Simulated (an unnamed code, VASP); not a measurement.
One calculation of Ti3O4, two programs

The input INCAR:

```
SYSTEM = Ti3O4
ALGO     = Fast           ! electronic algorithm
EDIFF    = 1E-7           ! SCF threshold, eV
ENCUT    = 520            ! plane-wave cutoff, eV
GGA      = PS             ! functional
ISIF     = 2              ! what is computed and relaxed
ISMEAR   = 0              ! smearing method
LASPH    = .True.         ! aspherical terms in the spheres
LCHARG   = .False.        ! write CHGCAR
LREAL    = .False.        ! projectors in reciprocal space
LWAVE    = .False.        ! write WAVECAR
NBANDS   = 39             ! bands
NELM     = 60             ! most SCF steps
PREC     = Accurate       ! precision mode
SIGMA    = 0.15           ! smearing width, eV
```

File KPOINTS:

```
k-points
0
Gamma
  8 8 14
  0 0 0
```

POSCAR

```
Ti3O4
1.0
    3.0584570400     -4.0303540220      0.0000000000
    3.0584570400      4.0303540220      0.0000000000
    0.0000000000      0.0000000000      2.9690273773
Ti O
3 4
Direct
    0.0000000000      0.0000000000      0.5000000000
    0.5000000000      0.0000000000      0.0000000000
    0.0000000000      0.5000000000      0.0000000000
    0.7627833111      0.7627833111      0.0000000000
    0.2588765548      0.7411234452      0.5000000000
    0.2372166889      0.2372166889      0.0000000000
    0.7411234452      0.2588765548      0.5000000000
```

Input for the unnamed code:

```yaml
crystal:
  lattice:
    - [3.05845704, -4.030354022, 0.0]
    - [3.05845704, 4.030354022, 0.0]
    - [0.0, 0.0, 2.9690273773]
  atoms:
    - { symbol: Ti, position: [0.0, 0.0, 0.5] }
    - { symbol: Ti, position: [0.5, 0.0, 0.0] }
    - { symbol: Ti, position: [0.0, 0.5, 0.0] }
    - { symbol: O, position: [0.7627833111, 0.7627833111, 0.0] }
    - { symbol: O, position: [0.2588765548, 0.7411234452, 0.5] }
    - { symbol: O, position: [0.2372166889, 0.2372166889, 0.0] }
    - { symbol: O, position: [0.7411234452, 0.2588765548, 0.5] }
basis:
  ecutwfc: 420
kpoints:
  mp_grid: { grid: [8, 8, 14] }
hamiltonian:
  xc: pbesol
scf:
  occupations: { method: gaussian, width: 0.15 }
output:
  forces: true
  stress: true
  eigenvalues: true
```

Change from the starting cell: strain +0.0500 x Voigt [1, 0, 0, 0, 0, 0], atoms carried along.

Alike in both runs: task single point; functional PBEsol; k mesh 8 × 8 × 14; occupations gaussian, width 0.15 eV; no spin polarisation.

```csv
,VASP,unnamed code
version,VASP 6.6.1,unnamed code
potentials or method,"VASP PAW PBE potentials, release 64 (Ti_sv, O)","scalar-relativistic, plane waves, PAW"
plane-wave cutoff (eV),520,420
valence electrons in the cell,60,60
```

|  | VASP | unnamed code | unnamed code less VASP |
| --- | --- | --- | --- |
| gap on the k mesh at the Fermi level (eV) | none | none | - |
| pressure (GPa) | -9.1 | -9.7 | -0.65 |
| traceless stress, the component that is largest in VASP (GPa) | -5.26 | -5.15 | +0.103 |
| rms of the force components (eV/Å) | 0.187 | 0.196 | +0.0092 |

VASP's potentials were made for PBE, not for PBEsol. Atom by atom the forces differ by 0.010 eV/Å (rms over components). A gap of «none» marks a metal or a gap that the smearing closes.

Time and hardware:

|  | unnamed code | VASP |
| --- | --- | --- |
| wall time | 10 s | not given |
| run on | 2 threads | 1 core |
| processor | Arm Neoverse V2 | AMD EPYC 9755 |
| launch command | `dft run input.yaml --threads 2 --pin off --max-ram 5120MiB --backend cpu --events-out ev --progress --plain --runs-dir out` | `mpirun -np 1 vasp_std > vasp.out` |

Each time is that of a single run on a host shared with other jobs, which can slow it. A time includes anything else that the run computed. The unnamed code was a development build.
